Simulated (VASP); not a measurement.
Here is a VASP 6.6.1 calculation.

INCAR

```
PREC = Accurate
ENCUT = 520
EDIFF = 1E-6
ISMEAR = 0
SIGMA = 0.1
LREAL = F
LASPH = T
NELM = 150
ALGO = Normal
ISIF = 2
LWAVE = F
LCHARG = T
ISPIN = 2
MAGMOM = 0 -0.35 -0.35 1.03 0.77 0.77
LORBIT = 11
GGA = PE
LELF = T
LVHAR = T
NBANDS = 29
```

Contents of KPOINTS:

```
regular mesh
0
Gamma
  12 12 10
```

File POSCAR:

```
MgO5
1.0
    4.2491363412      0.0000000000      0.0000000000
   -2.1245681706      3.6798600156      0.0000000000
    0.0000000000      0.0000000000      3.6847802553
Mg O
1 5
Direct
    0.0000000000      0.0000000000      0.5000000000
    0.3333333333      0.6666666667      0.5000000000
    0.6666666667      0.3333333333      0.5000000000
    0.0000000000      0.0000000000      0.0000000000
    0.3333333333      0.6666666667      0.0000000000
    0.6666666667      0.3333333333      0.0000000000
```

Potentials or basis: VASP PAW PBE potentials, release 64 (Mg, O).

The run is started by

```console
$ cat potpaw_PBE.64/Mg/POTCAR potpaw_PBE.64/O/POTCAR > POTCAR
$ mpirun -np 1 vasp_std > vasp.out
```

(1) Predict the pressure.

(2) What does it give for the site moments?

(3) Predict the net moment.

Results:

(1) -0.3 GPa.

(2) Mg -0.00; O -0.31, +0.93, +0.69 (each value once) μB.

(3) 1.95 μB per cell.

The PBE single point behind this (6 atoms in its input) took 11 min of wall time on one MPI rank of AMD EPYC (Zen 3). The host was shared, so the time is rough.
